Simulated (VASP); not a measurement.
Wanted: the native input for a VASP 6.6.1 run.

| Item | Value |
| --- | --- |
| Task | single point |
| Functional | PBE |
| Potentials or basis | VASP PAW PBE potentials, release 64 (Cr_pv) |
| Cutoff | 520 eV |
| k mesh | 16 × 16 × 16 |
| Occupations | fermi-dirac, width 0.136057 eV |
| Spin | no spin polarisation |
| Dipole correction | no |
| Further INCAR settings | ALGO = Normal; EDIFF = 1e-06; NBANDS = 12 |

The structure of Cr lies in POSCAR:

```
Cr
1.0
   -1.4251000238      1.4251000238      1.4251000238
    1.4251000238     -1.4251000238      1.4251000238
    1.4251000238      1.4251000238     -1.4251000238
Cr
1
Direct
    0.0000000000      0.0000000000      0.0000000000
```

One way to write it, as run:

INCAR

```
ALGO = Normal
EDIFF = 1E-6
ENCUT = 520
GGA = PE
ISIF = 2
ISMEAR = -1
LASPH = True
LCHARG = True
LELF = True
LREAL = False
LVHAR = True
LWAVE = False
NBANDS = 12
NELM = 100
PREC = Accurate
SIGMA = 0.13605693000000002
```

KPOINTS

```
k-points
0
Gamma
  16 16 16
```

Potentials or basis: VASP PAW PBE potentials, release 64 (Cr_pv).

The run is started by

```bash
$ cat potpaw_PBE.64/Cr_pv/POTCAR > POTCAR
$ mpirun -np 1 vasp_std > vasp.out
```

Results of the run:

The pressure is -0.8 GPa and the band gap on the k mesh is zero (band 6 reaches 13.38 eV, above the bottom of band 7 at 10.04 eV).

Caveat: the run has no spin polarisation.

Wall time 32 s on 1 thread of AMD EPYC 7R13, on a shared host, peak memory 0.1 GiB.
